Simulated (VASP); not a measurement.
Set up this calculation in VASP 6.6.1, as the native input.

| Quantity | Value |
| --- | --- |
| Task | single point |
| Functional | PBE |
| Potentials or basis | VASP PAW PBE potentials, release 64 (In_d, Sb) |
| Cutoff | 520 eV |
| k mesh | 6 × 6 × 11 |
| Occupations | fermi-dirac, width 0.08 eV |
| Spin | no spin polarisation |
| Dipole correction | no |
| Further INCAR settings | ALGO = Normal; EDIFF = 1e-06; NBANDS = 26 |

The structure of InSb lies in POSCAR:

```
InSb
1.0
    5.4274949263      0.0000000000      0.0000000000
    0.0000000000      5.7871665146      0.0000000000
    0.0000000000      0.0000000000      3.1033072539
In Sb
2 2
Direct
    0.0000000000      0.0000000000      0.0000000000
    0.5000000000      0.5000000000      0.0000000000
    0.5000000000      0.0000000000      0.8350000000
    0.0000000000      0.5000000000      0.1650000000
```

One way to write it, as run:

INCAR

```
  PREC = Accurate
  ENCUT = 520
  EDIFF = 1E-6
  ISMEAR = -1
  SIGMA = 0.08
  LREAL = F
  LASPH = T
  NELM = 80
  ALGO = Normal
  ISIF = 2
  LWAVE = F
  LCHARG = F
  GGA = PE
  NBANDS = 26
```

KPOINTS

```
Automatic mesh
0
Gamma
  6 6 11
```

Potentials or basis: VASP PAW PBE potentials, release 64 (In_d, Sb).

Launch:

```bash
$ cat potpaw_PBE.64/In_d/POTCAR potpaw_PBE.64/Sb/POTCAR > POTCAR
$ mpirun -np 1 vasp_std > vasp.out
```

Results of the run:

* Pressure: 13.4 GPa
* Largest force: 0.651 eV/Å
* Band gap on the k mesh: zero (bands 18 and 19 overlap by 3.16 eV)

Caveat: the stress differs along the axes, from 6 to 24 GPa; spin-orbit coupling is left out, which moves the levels of the heavy elements.

Wall time 5 min on 1 thread of Oxide Virtual Turin-like Processor, with other jobs on the host, peak memory 0.32 GiB.
